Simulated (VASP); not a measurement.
**Si: single point with PBE**

Crystal: Si.

```
CELL_PARAMETERS angstrom
3.86763 0.00000 0.00000
0.00000 5.46966 0.00000
0.00000 0.00000 3.86763
ATOMIC_POSITIONS crystal
Si 0.00000 0.00000 0.00000
Si 0.50000 0.25000 0.00000
Si 0.50000 0.50000 0.49999
Si 0.00000 0.75000 0.49999
```

```yaml
Program: VASP 6.6.1
Task: single point
Functional: PBE
Potentials_or_basis: VASP PAW PBE potentials, release 64 (Si)
Cutoff: 500 eV
k_mesh: 6 × 4 × 6
Occupations: gaussian, width 0.1 eV
Spin: no spin polarisation
```

```json
{"Pressure": "0.0 GPa", "Band gap on the k mesh": "0.65 eV"}
```

Levels at points of the mesh, in eV from the valence-band top:
```csv
k point,band 5,band 6,band 7,band 8,band 9,band 10,band 11,band 12
"(0.00, 0.00, 0.00)",-2.79,0.00,0.00,0.00,0.75,0.75,2.56,2.56
"(0.50, 0.00, 0.00)",-3.67,-3.67,-1.30,-1.30,2.44,2.44,4.75,4.75
"(0.00, 0.50, 0.00)",-1.85,-1.85,-1.85,-1.85,1.15,1.15,3.13,3.13
"(0.50, 0.50, 0.00)",-1.18,-1.18,-1.18,-1.18,1.46,1.46,3.35,3.35
"(0.50, 0.00, 0.50)",-2.79,-2.79,-2.79,-2.79,0.75,0.75,0.75,0.75
"(0.50, 0.50, 0.50)",-3.76,-3.76,-3.76,-3.76,4.27,4.27,4.27,4.27
```

Wall time 28 s on 1 thread of Intel(R) Xeon(R) Processor (Emerald Rapids), with other jobs on the host, peak memory 0.18 GiB.

A k mesh can miss the band edges.
